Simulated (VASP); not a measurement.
A run of VASP 6.6.1 is set up as follows.

Contents of INCAR:

```
ALGO     = Normal         # electronic algorithm
EDIFF    = 1E-7           # SCF threshold, eV
ENCUT    = 520            # plane-wave cutoff, eV
GGA      = PE             # functional
ISIF     = 2              # what is computed and relaxed
ISMEAR   = -1             # smearing method
LASPH    = T              # aspherical terms in the spheres
LCHARG   = F              # write CHGCAR
LREAL    = F              # projectors in reciprocal space
LWAVE    = F              # write WAVECAR
NBANDS   = 21             # bands
NELM     = 60             # most SCF steps
PREC     = Accurate       # precision mode
SIGMA    = 0.1            # smearing width, eV
```

The input KPOINTS:

```
k-points
0
Gamma
  12 12 7
```

POSCAR

```
Ge
1.0
    3.0662744565      0.0000000000      0.0000000000
   -1.5331372283      2.6554715743      0.0000000000
    0.0000000000      0.0000000000      4.7534533295
Ge
2
Direct
    0.3333333333      0.6666666667      0.2500000000
    0.6666666667      0.3333333333      0.7500000000
```

Potentials or basis: VASP PAW PBE potentials, release 64 (Ge_d).

The run is started by

```bash
$ cat potpaw_PBE.64/Ge_d/POTCAR > POTCAR
$ mpirun -np 1 vasp_std > vasp.out
```

Task: Predict the pressure.

Result: 0.0 GPa.

Task: What does it give for the band gap on the k mesh?

Result: Zero (bands 14 and 15 overlap by 8.77 eV).

A run of the PBE single point behind this (2 atoms in its input) took 29 s of wall time on one MPI rank of Intel Xeon Platinum 8488C (Sapphire Rapids). The host was shared with other jobs.
